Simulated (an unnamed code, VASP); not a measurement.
# One calculation of NiS4, two programs

```xyz
10
Lattice="-3.7483 3.7483 3.3474 3.7483 -3.7483 3.3474 3.7483 3.7483 -3.3474" Properties=species:S:1:pos:R:3 pbc="T T T"
S     3.7483    0.4273    1.9750
S     1.4468    1.8741    3.6486
S     3.7483    3.3210    1.9750
S    -1.4468    1.8741    3.6486
S     0.0000    3.3210    1.3724
S     5.1951    1.8741   -0.3013
S     0.0000    0.4273    1.3724
S     2.3015    1.8741   -0.3013
Ni    3.7483   -1.8741    2.5105
Ni    0.0000    5.6224    0.8368
```

Alike in both runs: task single point; functional RPBE; k mesh 4 × 4 × 4; no spin polarisation.

|  | VASP | unnamed code |
| --- | --- | --- |
| version | VASP 6.6.1 | unnamed code |
| potentials or method | VASP PAW PBE potentials, release 64 (S, Ni) | PAW plane waves |
| plane-wave cutoff (eV) | 520 | 500 |
| occupations | fermi-dirac, width 0.1 eV | fermi-dirac |
| valence electrons in the cell | 68 | 84 |

|  | VASP | unnamed code | unnamed code less VASP |
| --- | --- | --- | --- |
| gap on the k mesh at the Fermi level (eV) | none | none | - |
| pressure (GPa) | -6.6 | -6.5 | +0.06 |
| traceless stress, the component that is largest in VASP (GPa) | -5.55 | -5.45 | +0.095 |
| rms of the force components (eV/Å) | 0.318 | 0.312 | -0.0064 |

VASP's potentials were made for PBE, not for RPBE. Atom by atom the forces differ by 0.009 eV/Å (rms over components). A gap of «none» marks a metal or a gap that the smearing closes. VASP's potentials hold 68 valence electrons a cell and the unnamed code's 84, so a difference there can come from the potentials and not from the codes.
